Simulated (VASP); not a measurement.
# Al2O3 (P-1) in VASP: single point with r2SCAN

Aim: the single point of Al2O3 with r2SCAN.

Everything below comes from runs of VASP 6.6.1. Logs are shortened: lines on timing, memory, paths and dates and some standing lists are left out, and cuts for length are marked.

## (1) The cell of the first run

The typed cell holds 10 atoms: a = 5.130 Å, b = 5.130 Å, c = 5.130 Å, α = 55.28°, β = 55.28°, γ = 55.28°.

## (2) Single point, r2SCAN (atoms displaced along a vibrational mode)

File POSCAR:

```
Al2O3
1.0
    2.3795714516      1.3738462181      4.3316358130
   -2.3795714516      1.3738462181      4.3316358130
    0.0000000000     -2.7476924363      4.3316358130
Al O
4 6
Direct
    0.8870706437      0.8424970642      0.8261820018
    0.6617755527      0.6704400455      0.6120346921
    0.1129293563      0.1575029358      0.1738179982
    0.3382244473      0.3295599545      0.3879653079
    0.0634092459      0.4356849000      0.7446931470
    0.7541956250      0.0723012134      0.4284149594
    0.4667436454      0.7511112280      0.0334460358
    0.9365907541      0.5643151000      0.2553068530
    0.2458043750      0.9276987866      0.5715850406
    0.5332563546      0.2488887720      0.9665539642
```

File INCAR.step1:

```
SYSTEM = Al2O3
PREC = Accurate
ENCUT = 660
ISMEAR = 0
SIGMA = 0.05
LREAL = .FALSE.
LASPH = .TRUE.
NELM = 120
NBANDS = 35
GGA = PE
ALGO = Normal
EDIFF = 1E-5
LWAVE = .TRUE.
LCHARG = .FALSE.
GGA_COMPAT = .FALSE.
```

File INCAR.step2:

```
SYSTEM = Al2O3
PREC = Accurate
ENCUT = 660
EDIFF = 1E-6
ISMEAR = 0
SIGMA = 0.05
LREAL = .FALSE.
LASPH = .TRUE.
NELM = 120
ALGO = Normal
ISIF = 2
LWAVE = .FALSE.
LCHARG = .FALSE.
METAGGA = R2SCAN
LMIXTAU = .TRUE.
NBANDS = 35
ISTART = 1
GGA_COMPAT = .FALSE.
```

File KPOINTS:

```
regular mesh
0
G
  6 6 6
  0 0 0
```

Potentials or basis: VASP PAW PBE potentials, release 64 (Al, O).

Run with:

```
$ cat potpaw_PBE.64/Al/POTCAR potpaw_PBE.64/O/POTCAR > POTCAR
$ cp INCAR.step1 INCAR
$ mpirun -np 1 vasp_std > vasp.out
$ cp INCAR.step2 INCAR
$ mpirun -np 1 vasp_std > vasp.out
```

OUTCAR:

```text
SYSTEM = Al2O3
   PREC = Accurate
   ENCUT = 660
   EDIFF = 1E-6
   ISMEAR = 0
   LREAL = .FALSE.
   LASPH = .TRUE.
   NELM = 120
   ISIF = 2
   METAGGA = R2SCAN
   ISTART = 1

 ion  position               nearest neighbor table
   1  0.887  0.842  0.826-   9 1.68   8 1.90   5 1.94   6 1.99   7 1.99  10 2.02   3 2.59   2 2.65
                             3 2.73   3 3.08   2 3.15   2 3.19   4 3.30   2 3.33   4 3.35
   2  0.662  0.670  0.612-   8 1.72   9 1.82   6 1.94   7 1.98   5 2.00  10 2.05   4 2.62   1 2.65
                             4 2.69   4 3.08   1 3.15   1 3.19   3 3.30   1 3.33   3 3.35
   3  0.113  0.158  0.174-   6 1.68   5 1.90   8 1.94   9 1.99  10 1.99   7 2.02   1 2.59   4 2.65
                             1 2.73   1 3.08   4 3.15   4 3.19   2 3.30   4 3.33   2 3.35
   4  0.338  0.330  0.388-   5 1.72   6 1.82   9 1.94  10 1.98   8 2.00   7 2.05   2 2.62   3 2.65
                             2 2.69   2 3.08   3 3.15   3 3.19   1 3.30   3 3.33   1 3.35
   5  0.063  0.436  0.745-   4 1.72   3 1.90   1 1.94   2 2.00
   6  0.754  0.072  0.428-   3 1.68   4 1.82   2 1.94   1 1.99
   7  0.467  0.751  0.033-   2 1.98   1 1.99   3 2.02   4 2.05
   8  0.937  0.564  0.255-   2 1.72   1 1.90   3 1.94   4 2.00
   9  0.246  0.928  0.572-   1 1.68   2 1.82   4 1.94   3 1.99
  10  0.533  0.249  0.967-   4 1.98   3 1.99   1 2.02   2 2.05

  LATTYP: Found a trigonal (rhomboedric) cell.
 ALAT       =     5.1296084198
 COS(alpha) =     0.5696130757

  Lattice vectors:

 A1 = (   2.3795714516,   1.3738462181,   4.3316358130)
 A2 = (  -2.3795714516,   1.3738462181,   4.3316358130)
 A3 = (   0.0000000000,  -2.7476924363,   4.3316358130)

Analysis of symmetry for initial positions (statically):
=====================================================================
 Subroutine PRICEL returns:
 Original cell was already a primitive cell.

 Routine SETGRP: Setting up the symmetry group for a
 trigonal (rhombohedral) supercell.

 Subroutine GETGRP returns: Found  2 space group operations
 (whereof  2 operations were pure point group operations)
 out of a pool of 12 trial point group operations.

The static configuration has the point symmetry S_2 .

Analysis of symmetry for dynamics (positions and initial velocities):
=====================================================================
 Subroutine PRICEL returns:
 Original cell was already a primitive cell.

 Routine SETGRP: Setting up the symmetry group for a
 trigonal (rhombohedral) supercell.

 Subroutine GETGRP returns: Found  2 space group operations
 (whereof  2 operations were pure point group operations)
 out of a pool of 12 trial point group operations.

The dynamic configuration has the point symmetry S_2 .

 Subroutine INISYM returns: Found  2 space group operations
 (whereof  2 operations are pure point group operations),
 and found     1 'primitive' translations

----------------------------------------------------------------------------------------

                                     Primitive cell

  volume of cell :      84.9650

  direct lattice vectors                    reciprocal lattice vectors
     2.379571452  1.373846218  4.331635813     0.210121869  0.121313917  0.076953222
    -2.379571452  1.373846218  4.331635813    -0.210121869  0.121313917  0.076953222
     0.000000000 -2.747692436  4.331635813     0.000000000 -0.242627835  0.076953222

  length of vectors
     5.129608420  5.129608420  5.129608420     0.254538926  0.254538926  0.254538926

  position of ions in fractional coordinates (direct lattice)
     0.887070644  0.842497064  0.826182002
     0.661775553  0.670440046  0.612034692
     0.112929356  0.157502936  0.173817998
     0.338224447  0.329559954  0.387965308
     0.063409246  0.435684900  0.744693147
     0.754195625  0.072301213  0.428414959
     0.466743645  0.751111228  0.033446036
     0.936590754  0.564315100  0.255306853
     0.245804375  0.927698787  0.571585041
     0.533256355  0.248888772  0.966553964

  ion indices of the primitive-cell ions
   primitive index   ion index
                 1           1
                 2           2
                 3           3
                 4           4
                 5           5
                 6           6
                 7           7
                 8           8
                 9           9
                10          10

----------------------------------------------------------------------------------------

 KPOINTS: regular mesh

Automatic generation of k-mesh.
 Grid dimensions read from file:
 generate k-points for:    6    6    6

 Generating k-lattice:

  Cartesian coordinates                     Fractional coordinates (reciprocal lattice)
     0.035020311  0.020218986  0.012825537     0.166666667  0.000000000  0.000000000
    -0.035020311  0.020218986  0.012825537     0.000000000  0.166666667  0.000000000
     0.000000000 -0.040437972  0.012825537    -0.000000000 -0.000000000  0.166666667

  Length of vectors
     0.042423154  0.042423154  0.042423154

  Shift w.r.t. Gamma in fractional coordinates (k-lattice)
     0.000000000  0.000000000  0.000000000

 Subroutine IBZKPT returns following result:
 ===========================================

 Found    112 irreducible k-points:

 Following reciprocal coordinates:
            Coordinates               Weight
  0.000000  0.000000  0.000000      1.000000
  0.166667 -0.000000  0.000000      2.000000
 -0.000000  0.166667  0.000000      2.000000
  0.000000  0.000000  0.166667      2.000000
  0.333333  0.000000  0.000000      2.000000
  0.000000  0.333333  0.000000      2.000000
[... 16 lines left out ...]
 -0.166667  0.500000  0.000000      2.000000
  0.166667  0.000000  0.500000      2.000000
 [... further k-points ...]
   k-points           NKPTS =    112   k-points in BZ     NKDIM =    112   number of bands    NBANDS=     35
   number of dos      NEDOS =    301   number of ions     NIONS =     10
   total plane-waves  NPLWV = 110592
   dimension x,y,z NGX =    48 NGY =   48 NGZ =   48
   dimension x,y,z NGXF=    96 NGYF=   96 NGZF=   96
   ions per type =               4   6
   NGX,Y,Z   is equivalent  to a cutoff of  15.56, 15.56, 15.56 a.u.
   NGXF,Y,Z  is equivalent  to a cutoff of  31.11, 31.11, 31.11 a.u.
 SYSTEM =  Al2O3
   PREC   = accura    normal or accurate (medium, high low for compatibility)
   ISTART =      1    job   : 0-new  1-cont  2-samecut
   ICHARG =      0    charge: 1-file 2-atom 10-const
   ISPIN  =      1    spin polarized calculation?
   LNONCOLLINEAR =      F non collinear calculations
   LSORBIT =      F    spin-orbit coupling
   LASPH  =      T    aspherical Exc in radial PAW
   ENCUT  =  660.0 eV  48.51 Ry    6.96 a.u.  10.75 10.75 10.75*2*pi/ulx,y,z
   NELM   =    120;   NELMIN=  2; NELMDL=  0     # of ELM steps
   EDIFF  = 0.1E-05   stopping-criterion for ELM
   LREAL  =      F    real-space projection
   EDIFFG = 0.1E-04   stopping-criterion for IOM
   NSW    =      0    number of steps for IOM
   IBRION =     -1    ionic relax: 0-MD 1-quasi-New 2-CG
   NFREE  =      0    steps in history (QN), initial steepest desc. (CG)
   ISIF   =      2    stress and relaxation
   ISYM   =      2    0-nonsym 1-usesym 2-fastsym
   POTIM  = 0.5000    time-step for ionic-motion
   TEBEG  =    0.0;   TEEND  =   0.0 temperature during run
   PSTRESS=    0.0 pullay stress
   NELECT =      48.0000    total number of electrons
   NUPDOWN=      -1.0000    fix difference up-down
   EMIN   =  10.00;   EMAX   =-10.00  energy-range for DOS
   EFERMI =   0.00;   METHOD = LEGACY
   ISMEAR =     0;   SIGMA  =   0.05  broadening in eV -4-tet -1-fermi 0-gaus
   EFERMI_NEDOS =   21; number of points for ismear=-14 and -15
   IALGO  =     38    algorithm
   IMIX   =      4    mixing-type and parameters
     AMIX     =   0.40;   BMIX     =  1.00
     AMIX_MAG =   1.60;   BMIX_MAG =  1.00
  volume/ion in A,a.u.               =       8.50        57.34
  Fermi-wavevector in a.u.,A,eV,Ry     =   1.353345  2.557451 24.919655  1.831543
  Thomas-Fermi vector in A             =   2.480608
   LORBIT       =      0    0 simple, 1 ext, 2 COOP (PROOUT), +10 PAW based schemes
   METAGGA = R2SCAN    functional components
   LHFCALC =     F    Hartree Fock is set to
   AEXX    =    0.0000 exact exchange contribution
   IVDW    =     0    specifies the selected vdW correction
   LEPSILON=     F    determine dielectric tensor
   LRPA    =     F    only Hartree local field effects (RPA)
 non-spin polarized calculation
 Gauss-broadening in eV      SIGMA  =   0.05
  energy-cutoff  :      660.00
  volume of cell :       84.96
 maximum number of plane-waves:      3290
 NGX is ok and might be reduce to    48
   NGX = 21   NGY = 21   NGZ = 21

 number of electron      47.9999999 magnetization

 Free energy of the ion-electron system (eV)
  ---------------------------------------------------
  ext. energy  EPLUGINS =         0.00000000
  ---------------------------------------------------
  free energy    TOTEN  =       -94.45014218 eV

  energy without entropy =      -94.45014218  energy(sigma->0) =      -94.45014218

 E-fermi :   6.7647     XC(G=0): -12.2187

 val. band max:        6.5616304252   @ k =   0.0000   0.0000   0.0000
 cond. band min:      12.6989168890   @ k =   0.0000   0.0000   0.0000
 fundamental gap:      6.1372864638
 Fermi energy:         6.7646824047

 k-point     1 :       0.0000    0.0000    0.0000
  band No.  band energies     occupation
      1     -14.8133      2.00000
      2     -12.9272      2.00000
      3     -12.6460      2.00000
      4     -12.2754      2.00000
      5     -10.9733      2.00000
      6     -10.3547      2.00000
[... 27 lines left out ...]
     34      20.4511      0.00000
     35      20.5238      0.00000

 k-point     2 :       0.1667   -0.0000    0.0000
  band No.  band energies     occupation
      1     -14.6887      2.00000
      2     -13.0026      2.00000
      3     -12.6828      2.00000
      4     -12.2890      2.00000
      5     -11.0611      2.00000
      6     -10.3698      2.00000
[... 27 lines left out ...]
     34      20.0885      0.00000
     35      20.9416      0.00000
[... 796 lines left out ...]
     34      19.9039      0.00000
     35      20.5964      0.00000

 k-point    24 :       0.1667    0.0000    0.5000
  band No.  band energies     occupation
      1     -14.1345      2.00000
      2     -13.0864      2.00000
      3     -12.8920      2.00000
      4     -12.6542      2.00000
      5     -11.2851      2.00000
      6     -10.4000      2.00000
[... 27 lines left out ...]
     34      19.6090      0.00000
     35      20.0345      0.00000

 [... further k-points ...]
[... 5 lines left out ...]
  --------------------------------------------------------------------------------------
  -------------------------------------------------------------------------------------
  Total        2.6997672      4.3128755      2.6028235      1.8068193      1.4443092      1.1356486
  in kB       50.9092665     81.3275043     49.0812084     34.0710277     27.2352085     21.4148225
  external PRESSURE =      60.4393264 kB  Pullay stress =       0.0000000 kB

 VOLUME and BASIS-vectors are now :
 -----------------------------------------------------------------------------
  energy-cutoff  :      660.00
  volume of cell :       84.96
      direct lattice vectors                 reciprocal lattice vectors
     2.379571452  1.373846218  4.331635813     0.210121869  0.121313917  0.076953222
    -2.379571452  1.373846218  4.331635813    -0.210121869  0.121313917  0.076953222
     0.000000000 -2.747692436  4.331635813     0.000000000 -0.242627835  0.076953222

 POSITION                                       TOTAL-FORCE (eV/Angst)
 -----------------------------------------------------------------------------------
      0.10607      0.10607     11.07058        -3.066160     -4.624814     -0.938826
     -0.02062      0.14858      8.42178         0.010454     -4.281728      0.680724
     -0.10607     -0.10607      1.92433         3.066160      4.624814      0.938826
      0.02062     -0.14858      4.57312        -0.010454      4.281728     -0.680724
     -0.88586     -1.36051      5.38763        -1.053820     -0.798469      0.889607
      1.62262     -0.04167      5.43582        -0.042129     -2.379546     -1.088589
     -0.67667      1.58125      5.42018        -0.821854     -1.150093     -0.034369
      0.88586      1.36051      7.60727         1.053820      0.798469     -0.889607
     -1.62262      0.04167      7.55909         0.042129      2.379546      1.088589
      0.67667     -1.58125      7.57473         0.821854      1.150093      0.034369
 -----------------------------------------------------------------------------------
    total drift:                                0.000000      0.000000     -0.000000

  FREE ENERGIE OF THE ION-ELECTRON SYSTEM (eV)
  ---------------------------------------------------
  free  energy   TOTEN  =       -94.4501421760 eV

  energy  without entropy=      -94.4501421760  energy(sigma->0) =      -94.45014218
```

It took 30 min on 1 thread of AMD EPYC 9R45 (Zen 5), shared host; peak memory 0.53 GiB.

What came out:

| Quantity | Value |
| --- | --- |
| Free energy | -94.4501 eV |
| Pressure | 6.0 GPa |
| Largest force | 5.628 eV/Å |
| Band gap on the k mesh | 6.14 eV |

Forces in eV/Å, atoms in the order of the input:
```
Al  -3.066 -4.625 -0.939
Al   0.010 -4.282  0.681
Al   3.066  4.625  0.939
Al  -0.010  4.282 -0.681
O   -1.054 -0.798  0.890
O   -0.042 -2.380 -1.089
O   -0.822 -1.150 -0.034
O    1.054  0.798 -0.890
O    0.042  2.380  1.089
O    0.822  1.150  0.034
```

Levels at points of the mesh, in eV from the valence-band top:
```tsv
k point	band 20	band 21	band 22	band 23	band 24	band 25	band 26	band 27	band 28	band 29
(0.00, 0.00, 0.00)	-1.47	-0.78	-0.70	-0.57	0.00	6.14	9.01	10.96	11.06	11.70
(0.50, 0.00, 0.00)	-1.87	-1.63	-1.00	-0.81	-0.11	9.01	9.45	9.64	9.70	11.75
(0.00, 0.50, 0.00)	-1.89	-1.76	-1.75	-0.75	-0.66	9.28	9.50	10.01	10.05	11.49
(0.00, 0.00, 0.50)	-2.09	-1.59	-0.88	-0.79	-0.11	9.09	9.48	9.59	9.72	11.59
(0.50, 0.50, 0.00)	-2.11	-1.53	-1.38	-1.02	-0.69	9.21	9.65	10.19	10.36	11.31
(0.50, 0.00, 0.50)	-1.72	-1.45	-1.21	-1.11	-0.16	9.79	9.84	10.12	10.40	10.62
(0.00, 0.50, 0.50)	-2.28	-1.60	-1.34	-0.99	-0.62	9.25	9.38	10.08	10.60	11.20
(0.50, 0.50, 0.50)	-2.06	-1.17	-1.07	-0.85	-0.80	8.58	8.60	11.17	11.21	11.95
```

Caveat: the cell differs from its parent crystal (atoms displaced along a vibrational mode); the cell stands under pressure; the PAW data sets were made with another functional, which shifts forces and pressure a little. A k mesh can miss the band edges.
